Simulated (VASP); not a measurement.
# Li (P-6m2) in VASP: single point with BLYP

Aim: the single point of Li with BLYP.

Program: VASP 6.6.1. These are calculated values, not measurements. Logs are shortened: lines on timing, memory, paths and dates and some standing lists are left out, and cuts for length are marked.

### Step 1. The cell of the first run

The structure is hexagonal, space group P-6m2 (No. 187). Conventional cell: a = 3.034 Å, b = 3.034 Å, c = 10.216 Å, α = 90.00°, β = 90.00°, γ = 120.00°. Li (site symmetry 3m) has 9 Li at 3.03 to 3.10 Å within 4.0 Å. Within 4.0 Å of Li (site symmetry -6m2) lie 12 Li at 3.03 to 3.10 Å.

### Step 2. Single point, BLYP

INCAR reads:

```
AGGAC = 1.0
AGGAX = 1.0
ALDAC = 0.0
ALDAX = 1.0
ALGO = Normal
EDIFF = 1E-6
ENCUT = 750
GGA = B5
GGA_COMPAT = F
ISIF = 2
ISMEAR = 0
ISYM = 0
LASPH = T
LCHARG = F
LREAL = F
LWAVE = F
NBANDS = 12
NELM = 120
PREC = Accurate
SIGMA = 0.1
```

KPOINTS reads:

```
k-points
0
Gamma
  2 3 3
```

POSCAR reads:

```
Li
1.0
    3.0343856762      0.0000000000      0.0000000000
   -1.5171928381      2.6278550805      0.0000000000
    0.0000000000      0.0000000000     10.2162076700
Li
3
Direct
    0.0000000000      0.0000000000      0.0000000000
    0.3333333333      0.6666666667      0.2500000000
    0.0000000000      0.0000000000      0.5000000000
```

Potentials or basis: VASP PAW PBE potentials, release 64 (Li_sv).

On the command line:

```bash
> cat potpaw_PBE.64/Li_sv/POTCAR > POTCAR
> mpirun -np 1 vasp_std > vasp.out
```

OUTCAR:

```text
EDIFF = 1E-6
   ENCUT = 750
   GGA = B5
   ISIF = 2
   ISMEAR = 0
   ISYM = 0
   LASPH = T
   LREAL = F
   NELM = 120
   PREC = Accurate

 ion  position               nearest neighbor table
   1  0.000  0.000  0.000-
   2  0.333  0.667  0.250-
   3  0.000  0.000  0.500-

IMPORTANT INFORMATION: All symmetrisations will be switched off!
NOSYMM: (Re-)initialisation of all symmetry stuff for point group C_1.

----------------------------------------------------------------------------------------

                                     Primitive cell

  volume of cell :      81.4633

  direct lattice vectors                    reciprocal lattice vectors
     3.034385676  0.000000000  0.000000000     0.329555998  0.190269244  0.000000000
    -1.517192838  2.627855080  0.000000000     0.000000000  0.380538488  0.000000000
     0.000000000  0.000000000 10.216207670     0.000000000  0.000000000  0.097883680

  length of vectors
     3.034385676  3.034385676 10.216207670     0.380538488  0.380538488  0.097883680

  position of ions in fractional coordinates (direct lattice)
     0.000000000  0.000000000  0.000000000
     0.333333333  0.666666667  0.250000000
     0.000000000  0.000000000  0.500000000

  ion indices of the primitive-cell ions
   primitive index   ion index
                 1           1
                 2           2
                 3           3

----------------------------------------------------------------------------------------

 KPOINTS: k-points

Automatic generation of k-mesh.
 Grid dimensions read from file:
 generate k-points for:    2    3    3

 Generating k-lattice:

  Cartesian coordinates                     Fractional coordinates (reciprocal lattice)
     0.164777999  0.095134622  0.000000000     0.500000000 -0.000000000  0.000000000
     0.000000000  0.126846163  0.000000000     0.000000000  0.333333333  0.000000000
     0.000000000  0.000000000  0.032627893     0.000000000  0.000000000  0.333333333

  Length of vectors
     0.190269244  0.126846163  0.032627893

  Shift w.r.t. Gamma in fractional coordinates (k-lattice)
     0.000000000  0.000000000  0.000000000

 -----------------------------------------------------------------------------
|                                                                             |
|           W    W    AA    RRRRR   N    N  II  N    N   GGGG   !!!           |
|           W    W   A  A   R    R  NN   N  II  NN   N  G    G  !!!           |
|           W    W  A    A  R    R  N N  N  II  N N  N  G       !!!           |
|           W WW W  AAAAAA  RRRRR   N  N N  II  N  N N  G  GGG   !            |
|           WW  WW  A    A  R   R   N   NN  II  N   NN  G    G                |
|           W    W  A    A  R    R  N    N  II  N    N   GGGG   !!!           |
|                                                                             |
|     Your reciprocal lattice and k-lattice belong to different lattice       |
|     classes:                                                                |
|                                                                             |
|        The reciprocal lattice is hexagonal,                                 |
|        whereas your k-lattice is simple monoclinic.                         |
|                                                                             |
|     Results are often still useful ...                                      |
|                                                                             |
 -----------------------------------------------------------------------------

 WARNING: IBZKPT: internal override: KBLOWUP is changed to .FALSE.
      ... skipping the blow-up phase ...

 Subroutine IBZKPT returns following result:
 ===========================================

 Found     10 irreducible k-points:

 Following reciprocal coordinates:
            Coordinates               Weight
  0.000000  0.000000  0.000000      1.000000
  0.500000  0.000000  0.000000      1.000000
  0.000000  0.333333  0.000000      2.000000
  0.500000  0.333333  0.000000      2.000000
  0.000000  0.000000  0.333333      2.000000
  0.500000  0.000000  0.333333      2.000000
  0.000000  0.333333  0.333333      2.000000
  0.500000  0.333333  0.333333      2.000000
  0.000000 -0.333333  0.333333      2.000000
  0.500000 -0.333333  0.333333      2.000000
   k-points           NKPTS =     10   k-points in BZ     NKDIM =     10   number of bands    NBANDS=     12
   number of dos      NEDOS =    301   number of ions     NIONS =      3
   total plane-waves  NPLWV =  75264
   dimension x,y,z NGX =    28 NGY =   28 NGZ =   96
   dimension x,y,z NGXF=    56 NGYF=   56 NGZF=  192
   ions per type =               3
   NGX,Y,Z   is equivalent  to a cutoff of  15.34, 15.34, 15.62 a.u.
   NGXF,Y,Z  is equivalent  to a cutoff of  30.68, 30.68, 31.24 a.u.
 SYSTEM =  unknown system
   PREC   = accura    normal or accurate (medium, high low for compatibility)
   ISTART =      0    job   : 0-new  1-cont  2-samecut
   ICHARG =      2    charge: 1-file 2-atom 10-const
   ISPIN  =      1    spin polarized calculation?
   LNONCOLLINEAR =      F non collinear calculations
   LSORBIT =      F    spin-orbit coupling
   LASPH  =      T    aspherical Exc in radial PAW
   ENCUT  =  750.0 eV  55.12 Ry    7.42 a.u.   6.78  6.78 22.81*2*pi/ulx,y,z
   NELM   =    120;   NELMIN=  2; NELMDL= -5     # of ELM steps
   EDIFF  = 0.1E-05   stopping-criterion for ELM
   LREAL  =      F    real-space projection
   EDIFFG = 0.1E-04   stopping-criterion for IOM
   NSW    =      0    number of steps for IOM
   IBRION =     -1    ionic relax: 0-MD 1-quasi-New 2-CG
   NFREE  =      0    steps in history (QN), initial steepest desc. (CG)
   ISIF   =      2    stress and relaxation
   ISYM   =      0    0-nonsym 1-usesym 2-fastsym
   POTIM  = 0.5000    time-step for ionic-motion
   TEBEG  =    0.0;   TEEND  =   0.0 temperature during run
   PSTRESS=    0.0 pullay stress
   NELECT =       9.0000    total number of electrons
   NUPDOWN=      -1.0000    fix difference up-down
   EMIN   =  10.00;   EMAX   =-10.00  energy-range for DOS
   EFERMI =   0.00;   METHOD = LEGACY
   ISMEAR =     0;   SIGMA  =   0.10  broadening in eV -4-tet -1-fermi 0-gaus
   EFERMI_NEDOS =   21; number of points for ismear=-14 and -15
   IALGO  =     38    algorithm
   IMIX   =      4    mixing-type and parameters
     AMIX     =   0.40;   BMIX     =  1.00
     AMIX_MAG =   1.60;   BMIX_MAG =  1.00
  volume/ion in A,a.u.               =      27.15       183.25
  Fermi-wavevector in a.u.,A,eV,Ry     =   0.785540  1.484456  8.395792  0.617073
  Thomas-Fermi vector in A             =   1.889897
   LORBIT       =      0    0 simple, 1 ext, 2 COOP (PROOUT), +10 PAW based schemes
   GGA     = B5    functional components
   LHFCALC =     F    Hartree Fock is set to
   AEXX    =    0.0000 exact exchange contribution
   IVDW    =     0    specifies the selected vdW correction
   LEPSILON=     F    determine dielectric tensor
   LRPA    =     F    only Hartree local field effects (RPA)
 non-spin polarized calculation
 Gauss-broadening in eV      SIGMA  =   0.10
  energy-cutoff  :      750.00
  volume of cell :       81.46
 maximum number of plane-waves:      3830
 NGX is ok and might be reduce to    28

 number of electron       9.0000010 magnetization

 Free energy of the ion-electron system (eV)
  ---------------------------------------------------
  ext. energy  EPLUGINS =         0.00000000
  ---------------------------------------------------
  free energy    TOTEN  =        -4.18013461 eV

  energy without entropy =       -4.17959262  energy(sigma->0) =       -4.17986362

 E-fermi :   0.2886     XC(G=0):  -5.6786

 val. band max:        0.0895975825   @ k =   0.5000  -0.3333   0.3333
 cond. band min:       0.4704082927   @ k =   0.5000   0.0000   0.0000
 fundamental gap:      0.3808107102
 Fermi energy:         0.2885671894

 k-point     1 :       0.0000    0.0000    0.0000
  band No.  band energies     occupation
      1     -47.3411      2.00000
      2     -47.3410      2.00000
      3     -46.9631      2.00000
      4      -3.0198      2.00000
      5      -2.0083      2.00000
      6      -0.9449      2.00000
      7       1.1473      0.00000
      8       3.6576      0.00000
      9       8.4969      0.00000
     10       9.0014      0.00000
     11      12.8992      0.00000
     12      12.9882      0.00000

 k-point     2 :       0.5000    0.0000    0.0000
  band No.  band energies     occupation
      1     -47.3286      2.00000
      2     -47.3286      2.00000
      3     -46.9508      2.00000
      4       0.4704      0.01012
      5       1.0653      0.00000
      6       1.3447      0.00000
      7       3.8967      0.00000
      8       4.0385      0.00000
      9       4.5534      0.00000
     10       5.9184      0.00000
     11       6.9505      0.00000
     12       7.8021      0.00000

 k-point     3 :       0.0000    0.3333    0.0000
  band No.  band energies     occupation
      1     -47.3316      2.00000
      2     -47.3316      2.00000
      3     -46.9538      2.00000
      4      -1.2441      2.00000
      5      -0.2950      2.00000
      6       0.9626      0.00000
      7       3.4047      0.00000
      8       4.2285      0.00000
      9       6.3750      0.00000
     10       6.4868      0.00000
     11       8.0181      0.00000
     12       9.6494      0.00000
[... 76 lines left out ...]
 k-point     9 :       0.0000   -0.3333    0.3333
  band No.  band energies     occupation
      1     -47.3316      2.00000
      2     -47.3316      2.00000
      3     -46.9538      2.00000
      4      -1.2090      2.00000
      5      -0.4379      2.00000
      6       1.3474      0.00000
      7       2.6046      0.00000
      8       5.0039      0.00000
      9       5.9520      0.00000
     10       7.0156      0.00000
     11       8.2072      0.00000
     12       8.9769      0.00000

 k-point    10 :       0.5000   -0.3333    0.3333
  band No.  band energies     occupation
      1     -47.3285      2.00000
      2     -47.3285      2.00000
      3     -46.9507      2.00000
      4       0.0896      1.99510
      5       0.8278      0.00000
      6       2.1269      0.00000
      7       3.9934      0.00000
      8       4.4445      0.00000
      9       4.6712      0.00000
     10       5.7934      0.00000
     11       6.8663      0.00000
     12       7.7572      0.00000

------------------------ aborting loop because EDIFF is reached ----------------------------------------

  FORCE on cell =-STRESS in cart. coord.  units (eV):
  Direction    XX          YY          ZZ          XY          YZ          ZX
  --------------------------------------------------------------------------------------
  -------------------------------------------------------------------------------------
  Total       -0.4347184      1.1160173     -1.2013978     -0.8278075      0.0000013     -0.0000016
  in kB       -8.5498144     21.9492465    -23.6284643    -16.2808864      0.0000246     -0.0000319
  external PRESSURE =      -3.4096774 kB  Pullay stress =       0.0000000 kB

 VOLUME and BASIS-vectors are now :
 -----------------------------------------------------------------------------
  energy-cutoff  :      750.00
  volume of cell :       81.46
      direct lattice vectors                 reciprocal lattice vectors
     3.034385676  0.000000000  0.000000000     0.329555998  0.190269244  0.000000000
    -1.517192838  2.627855080  0.000000000     0.000000000  0.380538488  0.000000000
     0.000000000  0.000000000 10.216207670     0.000000000  0.000000000  0.097883680

 POSITION                                       TOTAL-FORCE (eV/Angst)
 -----------------------------------------------------------------------------------
      0.00000      0.00000      0.00000        -0.031033      0.026409      0.144092
     -0.00000      1.75190      2.55405         0.062074     -0.052828     -0.000027
      0.00000      0.00000      5.10810        -0.031041      0.026419     -0.144064
 -----------------------------------------------------------------------------------
    total drift:                                0.000053     -0.000034      0.000010

  FREE ENERGIE OF THE ION-ELECTRON SYSTEM (eV)
  ---------------------------------------------------
  free  energy   TOTEN  =        -4.1801346148 eV

  energy  without entropy=       -4.1795926201  energy(sigma->0) =       -4.17986362
```

It took 64 s on 1 thread of Intel Xeon 8259CL, shared host; peak memory 0.23 GiB.

What came out:

```
Free energy            : -4.1801 eV
Pressure               : -0.3 GPa
Largest force          : 0.150 eV/Å
Band gap on the k mesh : zero (an odd number of electrons rules out a gap without spin polarisation)
```

Forces on the atoms (eV/Å):
```
Li  -0.031  0.026  0.144
Li   0.062 -0.053  0.000
Li  -0.031  0.026 -0.144
```

Levels at points of the mesh, in eV from the Fermi level:
```csv
k point,band 2,band 3,band 4,band 5,band 6,band 7
"(0.00, 0.00, 0.00)",-47.63,-47.25,-3.31,-2.30,-1.23,0.86
"(0.50, 0.00, 0.00)",-47.62,-47.24,0.18,0.78,1.06,3.61
```

Caveat: the k points lie up to 1.05 Å⁻¹ apart, too coarse for converged energies and pressures of a metal; the PAW data sets were made with another functional, which shifts forces and pressure a little.

The gap in the log of VASP goes by the Fermi energy; the results here count the filled bands.